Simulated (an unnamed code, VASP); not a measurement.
TiN in VASP and in the unnamed code

Contents of INCAR:

```
SYSTEM = TiN
PREC = Accurate
ENCUT = 600
EDIFF = 1E-6
ISMEAR = 0
SIGMA = 0.1
LREAL = .False.
LASPH = .True.
NELM = 80
ALGO = Normal
ISIF = 3
LWAVE = .False.
LCHARG = .False.
IBRION = 2
NSW = 100
EDIFFG = -0.002
```

KPOINTS

```
regular mesh
0
Gamma
  18 18 18
  0 0 0
```

The input POSCAR:

```
TiN
1.0
    0.0000000000      2.0862956476      2.0862956476
    2.0862956476      0.0000000000      2.0862956476
    2.0862956476      2.0862956476      0.0000000000
Ti N
1 1
Direct
    0.0000000000      0.0000000000      0.0000000000
    0.5000000000      0.5000000000      0.5000000000
```

Input for the unnamed code:

```yaml
crystal:
  lattice:
    - [0.0, 2.0862956476, 2.0862956476]
    - [2.0862956476, 0.0, 2.0862956476]
    - [2.0862956476, 2.0862956476, 0.0]
  atoms:
    - { symbol: Ti, position: [0.0, 0.0, 0.0] }
    - { symbol: "N", position: [0.5, 0.5, 0.5] }
basis:
  ecutwfc: 420
kpoints:
  mp_grid: { grid: [18, 18, 18] }
hamiltonian:
  xc: lda
  pseudopotentials: { kind: paw, paw: { folder: soft_1 } }
scf:
  occupations: { method: gaussian, width: 0.1 }
output:
  forces: true
  stress: true
  eigenvalues: true
relax:
  adjacent_minimum: "off"
  f_tol: 0.002
  max_steps: 80
  cell: { stress_tol: 0.02 }
```

Alike in both runs: task relaxation of cell and atoms; functional LDA; k mesh 18 × 18 × 18; occupations gaussian, width 0.1 eV; no spin polarisation.

|  | VASP | unnamed code |
| --- | --- | --- |
| version | VASP 6.6.1 | unnamed code |
| potentials or method | VASP PAW LDA potentials, release 64 (Ti_sv, N), cutoff 600 eV | scalar-relativistic, plane waves, PAW |
| valence electrons in the cell | 17 | 17 |

|  | VASP | unnamed code | unnamed code less VASP |
| --- | --- | --- | --- |
| gap on the k mesh at the Fermi level, each at its own relaxed structure (eV) | none | none | - |
| relaxed volume (Å³/atom) | 9.10 | 9.08 | -0.027 |
| relaxed cell length with the largest relative difference (Å) | 2.953 | 2.950 | -0.0030 |

LDA's correlation is that of Perdew and Zunger in VASP and of Perdew and Wang (1992) in the unnamed code. A gap of «none» marks a metal or a gap that the smearing closes.

Cost of the runs:

- unnamed code: 2.2 s of wall time on 4 threads of an Intel Xeon 6975P-C (Granite Rapids), started by `dft run input.yaml --threads 4 --pin off --max-ram 10240MiB --backend cpu --events-out ev --progress --plain --runs-dir out`.

Each time is that of a single run on a host shared with other jobs, which can slow it. The unnamed code's time covers its whole relaxation, of 4 steps. The unnamed code was a development build. These times show the scale of the cost.
